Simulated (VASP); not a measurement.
Set up this calculation in VASP 6.6.1, as the native input.

* Task: single point
* Functional: PBE
* Dispersion: D3(BJ)
* Potentials or basis: VASP PAW PBE potentials, release 64 (Ga_d, P, H)
* Cutoff: 400 eV
* k mesh: 9 × 9 × 1
* Occupations: gaussian, width 0.02 eV
* Spin: no spin polarisation
* Dipole correction: yes
* Further INCAR settings: ALGO = Normal; EDIFF = 1e-06; NBANDS = 18; NELMDL = -8

The structure of GaPH2 lies in POSCAR:

```
GaPH2
1.0
    3.9554244373      0.0000000000      0.0000000000
   -1.9777122187      3.4254980454      0.0000000000
    0.0000000000      0.0000000000     32.0000000000
Ga P H
1 1 2
Direct
    0.3333333333      0.6666666667      0.5118797171
    0.6666666667      0.3333333333      0.4883386077
    0.3333333333      0.6666666667      0.5605787845
    0.6666666667      0.3333333333      0.4438903908
```

This cell differs from its parent crystal: biaxial strain +0.020, then relaxed in part.

These files were run (other wordings do the same):

INCAR

```
ALGO = Normal ; DIPOL = 0.5 0.5 0.501
EDIFF = 1E-6 ; ENCUT = 400
GGA = PE ; GGA_COMPAT = F
IDIPOL = 3 ; ISIF = 2
ISMEAR = 0 ; IVDW = 12
LASPH = T ; LCHARG = F
LDIPOL = T ; LREAL = F
LWAVE = F ; NBANDS = 18
NELM = 120 ; NELMDL = -8
PREC = Accurate ; SIGMA = 0.02
```

KPOINTS

```
k-points
0
Gamma
  9 9 1
```

Potentials or basis: VASP PAW PBE potentials, release 64 (Ga_d, P, H).

Run with:

```console
$ cat potpaw_PBE.64/Ga_d/POTCAR potpaw_PBE.64/P/POTCAR potpaw_PBE.64/H/POTCAR > POTCAR
$ mpirun -np 1 vasp_std > vasp.out
```

Results of the run:

| Item | Value |
| --- | --- |
| Largest force | 0.024 eV/Å |
| Band gap on the k mesh | 2.23 eV |
| Dispersion energy per atom | -0.086 eV |

Caveat: the cell differs from its parent crystal (biaxial strain +0.020, then relaxed in part).

Wall time 3 min on 1 thread of Intel Xeon 8481C, on a shared host, peak memory 0.45 GiB.
